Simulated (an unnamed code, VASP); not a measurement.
**Zr3ZnN2: VASP beside the unnamed code**

```xyz
6
Lattice="2.8541 -6.1634 0.0000 2.8541 6.1634 0.0000 0.0000 0.0000 3.0783" Properties=species:S:1:pos:R:3 pbc="T T T"
Zr    2.8541   -3.5538    0.0000
Zr    2.8541    3.5538    0.0000
Zr    2.8541    0.0000    1.5391
Zn    0.0000    0.0000    0.0000
N     1.4270   -3.0817    1.5391
N     1.4270    3.0817    1.5391
```

Change from the starting cell: species swapped into the LaAl2Cu3 type (Cmmm, No. 65).

Alike in both runs: functional PBE; k mesh 8 × 8 × 12; occupations gaussian, width 0.1 eV; no spin polarisation.

The unnamed code relaxed the structure, and its values are those at the end. VASP's run is a single point on that final structure, the one shown.

|  | VASP | unnamed code |
| --- | --- | --- |
| version | VASP 6.6.1 | unnamed code |
| potentials or method | VASP PAW PBE potentials, release 64 (Zr_sv, Zn, N) | scalar-relativistic, plane waves, PAW |
| plane-wave cutoff (eV) | 600 | 420 |
| valence electrons in the cell | 58 | 58 |

|  | VASP | unnamed code | unnamed code less VASP |
| --- | --- | --- | --- |
| gap on the k mesh at the Fermi level (eV) | none | none | - |
| pressure (GPa) | 0.1 | 0.0 | -0.11 |

A gap of «none» marks a metal or a gap that the smearing closes. The functional is the same, so the differences come from potentials, cutoffs and numerics.

Time and hardware:

|  | VASP | unnamed code |
| --- | --- | --- |
| wall time | not given | 288 s |
| run on | 1 core | 1 thread |
| processor | virtual AMD Turin | Arm Neoverse V1 |
| launch command | `mpirun -np 1 vasp_std > vasp.out` | `dft run input.yaml --threads 1 --pin off --max-ram 2560MiB --backend cpu --events-out ev --progress --plain --runs-dir out` |

Each run was timed once on a shared host, so it is rough. The unnamed code's time covers its whole relaxation, of 7 steps. The unnamed code was a development build. These times show the scale of the cost.
